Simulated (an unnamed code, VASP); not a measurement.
HfB in VASP and in the unnamed code

```
Hf B
1.0
     2.41690    2.41690    0.00000
    -2.41690    2.41690    0.00000
     0.15381    0.15381    4.83380
Hf B
2 2
Cartesian
  0.0000 2.4169 0.0000
  0.0769 0.0769 2.4169
  0.0000 0.0000 0.0000
  0.0769 2.4938 2.4169
```

Change from the starting cell: shear of c along a, cell held, atoms relaxed: +4.5 %.

Alike in both runs: task single point; functional PBE; k mesh 12 × 12 × 10; occupations gaussian, width 0.1 eV; no spin polarisation.

|  | VASP | unnamed code |
| --- | --- | --- |
| version | VASP 6.6.1 | unnamed code |
| potentials or method | VASP PAW PBE potentials, release 64 (Hf_pv, B), cutoff 520 eV | scalar-relativistic, plane waves, PAW |
| valence electrons in the cell | 26 | 58 |

|  | VASP | unnamed code | unnamed code less VASP |
| --- | --- | --- | --- |
| gap on the k mesh at the Fermi level (eV) | none | none | - |
| pressure (GPa) | 0.1 | 0.0 | -0.05 |
| traceless stress, the component that is largest in VASP (GPa) | -1.76 | -1.81 | -0.054 |

A gap of «none» marks a metal or a gap that the smearing closes. VASP's potentials hold 26 valence electrons a cell and the unnamed code's 58, so a difference there can come from the potentials and not from the codes.

Neither program's run includes spin-orbit coupling.
